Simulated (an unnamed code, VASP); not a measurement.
CaB2H8 in VASP and in the unnamed code

```
Ca B H
1.0
     6.97887    0.00000    0.00000
     0.00000    6.97887    0.00000
     0.00000    0.00000    4.36196
Ca B H
2 4 16
Direct
  0.00000 0.50000 0.50000
  0.50000 0.00000 0.00000
  0.79838 0.68363 0.00000
  0.20162 0.31637 0.00000
  0.31637 0.79838 0.50000
  0.68363 0.20162 0.50000
  0.62318 0.69511 0.00000
  0.37682 0.30489 0.00000
  0.30489 0.62318 0.50000
  0.69511 0.37682 0.50000
  0.86635 0.76111 0.77311
  0.13365 0.23889 0.77311
  0.23889 0.86635 0.27311
  0.76111 0.13365 0.27311
  0.86635 0.76111 0.22689
  0.13365 0.23889 0.22689
  0.23889 0.86635 0.72689
  0.76111 0.13365 0.72689
  0.82860 0.50994 0.00000
  0.17140 0.49006 0.00000
  0.49006 0.82860 0.50000
  0.50994 0.17140 0.50000
```

Alike in both runs: task electric field gradients; functional r2SCAN; k mesh 4 × 4 × 7; occupations fermi-dirac, width 0.02 eV; no spin polarisation.

```csv
,VASP,unnamed code
version,VASP 6.6.1,unnamed code
potentials or method,"VASP PAW PBE potentials, release 64 (Ca_sv, B, H)","plane-wave PAW, scalar-relativistic"
plane-wave cutoff (eV),520,500
valence electrons in the cell,48,48
```

|  | VASP | unnamed code | unnamed code less VASP |
| --- | --- | --- | --- |
| gap on the k mesh at the Fermi level (eV) | 5.62 | 5.62 | -0.007 |
| pressure (GPa) | -1.3 | -1.3 | -0.02 |
| traceless stress, the component that is largest in VASP (GPa) | 0.38 | 0.36 | -0.020 |
| rms of the force components (eV/Å) | 0.067 | 0.073 | +0.0063 |
| size of Vzz on the site where it differs most (V/Å²) | 2.1 | 1.8 | -0.24 |

VASP's potentials were made for PBE, not for r2SCAN. Atom by atom the forces differ by 0.009 eV/Å (rms over components).

Run times:

|  | VASP | unnamed code |
| --- | --- | --- |
| wall time | not given | 32 s |
| run on | 1 core | 1 thread |
| processor | Intel Xeon Platinum 8488C (Sapphire Rapids) | Intel Xeon Platinum 8488C (Sapphire Rapids) |
| launch command | `mpirun -np 1 vasp_std > vasp.out` | `dft run input.yaml --threads 1 --pin off --max-ram 2560MiB --backend cpu --events-out ev --progress --plain --runs-dir out` |

Each run was timed once on a shared host, so it is rough. A run may also have computed things that aren't shown. The unnamed code was a development build. These times show the scale of the cost.
